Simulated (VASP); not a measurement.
# Li (Fm-3m) in VASP: further runs, part 2 of 2

VASP 6.6.1. Earlier steps stand in the parts before.

## (3) Single point, LDA

This run uses another cell than the first one, of 11.96 Å³/atom.

File INCAR:

```
SYSTEM = Li
PREC = Accurate
ENCUT = 750
EDIFF = 1E-6
ISMEAR = 0
SIGMA = 0.1
LREAL = .FALSE.
LASPH = .TRUE.
NELM = 120
ALGO = Normal
ISIF = 2
LWAVE = .FALSE.
LCHARG = .FALSE.
GGA = CA
NBANDS = 8
GGA_COMPAT = .FALSE.
```

File KPOINTS:

```
Automatic mesh
0
G
  18 18 18
  0 0 0
```

File POSCAR:

```
Li
1.0
    0.0000000000      1.8149719225      1.8149719225
    1.8149719225      0.0000000000      1.8149719225
    1.8149719225      1.8149719225      0.0000000000
Li
1
Direct
    0.0000000000      0.0000000000      0.0000000000
```

Potentials or basis: VASP PAW LDA potentials, release 64 (Li_sv).

The run is started by

```bash
> cat potpaw_LDA.64/Li_sv/POTCAR > POTCAR
> mpirun -np 1 vasp_std > vasp.out
```

OUTCAR:

```text
SYSTEM = Li
   PREC = Accurate
   ENCUT = 750
   EDIFF = 1E-6
   ISMEAR = 0
   LREAL = .FALSE.
   LASPH = .TRUE.
   NELM = 120
   ISIF = 2
   GGA = CA

 ion  position               nearest neighbor table
   1  0.000  0.000  0.000-

  LATTYP: Found a face centered cubic cell.
 ALAT       =     3.6299438450

  Lattice vectors:

 A1 = (   0.0000000000,   1.8149719225,   1.8149719225)
 A2 = (   1.8149719225,   0.0000000000,   1.8149719225)
 A3 = (   1.8149719225,   1.8149719225,   0.0000000000)

Analysis of symmetry for initial positions (statically):
=====================================================================
 Subroutine PRICEL returns:
 Original cell was already a primitive cell.

 Routine SETGRP: Setting up the symmetry group for a
 face centered cubic supercell.

 Subroutine GETGRP returns: Found 48 space group operations
 (whereof 48 operations were pure point group operations)
 out of a pool of 48 trial point group operations.

The static configuration has the point symmetry O_h .

Analysis of symmetry for dynamics (positions and initial velocities):
=====================================================================
 Subroutine PRICEL returns:
 Original cell was already a primitive cell.

 Routine SETGRP: Setting up the symmetry group for a
 face centered cubic supercell.

 Subroutine GETGRP returns: Found 48 space group operations
 (whereof 48 operations were pure point group operations)
 out of a pool of 48 trial point group operations.

The dynamic configuration has the point symmetry O_h .

 Subroutine INISYM returns: Found 48 space group operations
 (whereof 48 operations are pure point group operations),
 and found     1 'primitive' translations

----------------------------------------------------------------------------------------

                                     Primitive cell

  volume of cell :      11.9575

  direct lattice vectors                    reciprocal lattice vectors
     0.000000000  1.814971923  1.814971923    -0.275486355  0.275486355  0.275486355
     1.814971923  0.000000000  1.814971923     0.275486355 -0.275486355  0.275486355
     1.814971923  1.814971923  0.000000000     0.275486355  0.275486355 -0.275486355

  length of vectors
     2.566757908  2.566757908  2.566757908     0.477156364  0.477156364  0.477156364

  position of ions in fractional coordinates (direct lattice)
     0.000000000  0.000000000  0.000000000

  ion indices of the primitive-cell ions
   primitive index   ion index
                 1           1

----------------------------------------------------------------------------------------

 KPOINTS: Automatic mesh

Automatic generation of k-mesh.
 Grid dimensions read from file:
 generate k-points for:   18   18   18

 Generating k-lattice:

  Cartesian coordinates                     Fractional coordinates (reciprocal lattice)
    -0.015304798  0.015304798  0.015304798     0.055555556  0.000000000  0.000000000
     0.015304798 -0.015304798  0.015304798     0.000000000  0.055555556  0.000000000
     0.015304798  0.015304798 -0.015304798     0.000000000  0.000000000  0.055555556

  Length of vectors
     0.026508687  0.026508687  0.026508687

  Shift w.r.t. Gamma in fractional coordinates (k-lattice)
     0.000000000  0.000000000  0.000000000

 Subroutine IBZKPT returns following result:
 ===========================================

 Found    195 irreducible k-points:

 Following reciprocal coordinates:
            Coordinates               Weight
  0.000000  0.000000  0.000000      1.000000
  0.055556  0.000000  0.000000      8.000000
  0.111111  0.000000  0.000000      8.000000
  0.166667  0.000000  0.000000      8.000000
  0.222222  0.000000  0.000000      8.000000
  0.277778  0.000000  0.000000      8.000000
[... 16 lines left out ...]
 -0.277778  0.055556  0.000000     24.000000
 -0.222222  0.055556  0.000000     24.000000
 [... further k-points ...]
   k-points           NKPTS =    195   k-points in BZ     NKDIM =    195   number of bands    NBANDS=      8
   number of dos      NEDOS =    301   number of ions     NIONS =      1
   total plane-waves  NPLWV =  13824
   dimension x,y,z NGX =    24 NGY =   24 NGZ =   24
   dimension x,y,z NGXF=    48 NGYF=   48 NGZF=   48
   ions per type =               1
   NGX,Y,Z   is equivalent  to a cutoff of  15.54, 15.54, 15.54 a.u.
   NGXF,Y,Z  is equivalent  to a cutoff of  31.09, 31.09, 31.09 a.u.
 SYSTEM =  Li
   PREC   = accura    normal or accurate (medium, high low for compatibility)
   ISTART =      0    job   : 0-new  1-cont  2-samecut
   ICHARG =      2    charge: 1-file 2-atom 10-const
   ISPIN  =      1    spin polarized calculation?
   LNONCOLLINEAR =      F non collinear calculations
   LSORBIT =      F    spin-orbit coupling
   LASPH  =      T    aspherical Exc in radial PAW
   ENCUT  =  750.0 eV  55.12 Ry    7.42 a.u.   5.73  5.73  5.73*2*pi/ulx,y,z
   NELM   =    120;   NELMIN=  2; NELMDL= -5     # of ELM steps
   EDIFF  = 0.1E-05   stopping-criterion for ELM
   LREAL  =      F    real-space projection
   EDIFFG = 0.1E-04   stopping-criterion for IOM
   NSW    =      0    number of steps for IOM
   IBRION =     -1    ionic relax: 0-MD 1-quasi-New 2-CG
   NFREE  =      0    steps in history (QN), initial steepest desc. (CG)
   ISIF   =      2    stress and relaxation
   ISYM   =      2    0-nonsym 1-usesym 2-fastsym
   POTIM  = 0.5000    time-step for ionic-motion
   TEBEG  =    0.0;   TEEND  =   0.0 temperature during run
   PSTRESS=    0.0 pullay stress
   NELECT =       3.0000    total number of electrons
   NUPDOWN=      -1.0000    fix difference up-down
   EMIN   =  10.00;   EMAX   =-10.00  energy-range for DOS
   EFERMI =   0.00;   METHOD = LEGACY
   ISMEAR =     0;   SIGMA  =   0.10  broadening in eV -4-tet -1-fermi 0-gaus
   EFERMI_NEDOS =   21; number of points for ismear=-14 and -15
   IALGO  =     38    algorithm
   IMIX   =      4    mixing-type and parameters
     AMIX     =   0.40;   BMIX     =  1.00
     AMIX_MAG =   1.60;   BMIX_MAG =  1.00
  volume/ion in A,a.u.               =      11.96        80.69
  Fermi-wavevector in a.u.,A,eV,Ry     =   1.032528  1.951196 14.505374  1.066115
  Thomas-Fermi vector in A             =   2.166731
   LORBIT       =      0    0 simple, 1 ext, 2 COOP (PROOUT), +10 PAW based schemes
   GGA     = CA    functional components
   LHFCALC =     F    Hartree Fock is set to
   AEXX    =    0.0000 exact exchange contribution
   IVDW    =     0    specifies the selected vdW correction
   LEPSILON=     F    determine dielectric tensor
   LRPA    =     F    only Hartree local field effects (RPA)
 non-spin polarized calculation
 Gauss-broadening in eV      SIGMA  =   0.10
  energy-cutoff  :      750.00
  volume of cell :       11.96
 maximum number of plane-waves:       568
   NGX = 11   NGY = 11   NGZ = 11

 number of electron       3.0000002 magnetization

 Free energy of the ion-electron system (eV)
  ---------------------------------------------------
  ext. energy  EPLUGINS =         0.00000000
  ---------------------------------------------------
  free energy    TOTEN  =        -1.81901429 eV

  energy without entropy =       -1.81732558  energy(sigma->0) =       -1.81816994

 E-fermi :   2.4517     XC(G=0):  -8.6207

 val. band max:        2.4112953791   @ k =  -0.4444   0.1111   0.0556
 cond. band min:       2.4702758909   @ k =  -0.4444   0.1111   0.0000
 fundamental gap:      0.0589805118
 Fermi energy:         2.4517349714

 k-point     1 :       0.0000    0.0000    0.0000
  band No.  band energies     occupation
      1     -42.4465      2.00000
      2      -1.4868      2.00000
      3      22.9228      0.00000
      4      22.9228      0.00000
      5      22.9228      0.00000
      6      28.0437      0.00000
      7      28.0437      0.00000
      8      28.0437      0.00000
[... 243 lines left out ...]
 k-point    24 :      -0.2222    0.0556    0.0000
  band No.  band energies     occupation
      1     -42.3790      2.00000
      2      -0.3182      2.00000
      3      14.3333      0.00000
      4      19.8017      0.00000
      5      22.0481      0.00000
      6      27.3228      0.00000
      7      28.1879      0.00000
      8      29.4175      0.00000

 [... further k-points ...]

------------------------ aborting loop because EDIFF is reached ----------------------------------------

  FORCE on cell =-STRESS in cart. coord.  units (eV):
  Direction    XX          YY          ZZ          XY          YZ          ZX
  --------------------------------------------------------------------------------------
  -------------------------------------------------------------------------------------
  Total        1.0937122      1.0937122      1.0937122     -0.0000000      0.0000000     -0.0000000
  in kB      146.5459870    146.5459870    146.5459870     -0.0000000      0.0000000     -0.0000000
  external PRESSURE =     146.5459870 kB  Pullay stress =       0.0000000 kB

 VOLUME and BASIS-vectors are now :
 -----------------------------------------------------------------------------
  energy-cutoff  :      750.00
  volume of cell :       11.96
      direct lattice vectors                 reciprocal lattice vectors
     0.000000000  1.814971923  1.814971923    -0.275486355  0.275486355  0.275486355
     1.814971923  0.000000000  1.814971923     0.275486355 -0.275486355  0.275486355
     1.814971923  1.814971923  0.000000000     0.275486355  0.275486355 -0.275486355

 POSITION                                       TOTAL-FORCE (eV/Angst)
 -----------------------------------------------------------------------------------
      0.00000      0.00000      0.00000        -0.000000     -0.000000     -0.000000
 -----------------------------------------------------------------------------------
    total drift:                                0.000000      0.000000     -0.000000

  FREE ENERGIE OF THE ION-ELECTRON SYSTEM (eV)
  ---------------------------------------------------
  free  energy   TOTEN  =        -1.8190142904 eV

  energy  without entropy=       -1.8173255845  energy(sigma->0) =       -1.81816994
```

It took 19 s on 1 thread of Intel Xeon (Emerald Rapids), shared host; peak memory 0.13 GiB.

Results:

```
Free energy            : -1.8190 eV
Pressure               : 14.7 GPa
Band gap on the k mesh : zero (an odd number of electrons rules out a gap without spin polarisation)
```

Levels at points of the mesh, in eV from the Fermi level:
```tsv
k point	band 1	band 2	band 3	band 4	band 5	band 6
(0.00, 0.00, 0.00)	-44.90	-3.94	20.47	20.47	20.47	25.59
(0.50, 0.00, 0.00)	-44.76	-0.32	5.26	17.96	17.96	23.21
(0.50, 0.50, 0.00)	-44.72	1.93	7.09	11.84	11.84	14.78
```

Caveat: the cell stands under pressure.

The gap in the log of VASP goes by the Fermi energy; the results here count the filled bands.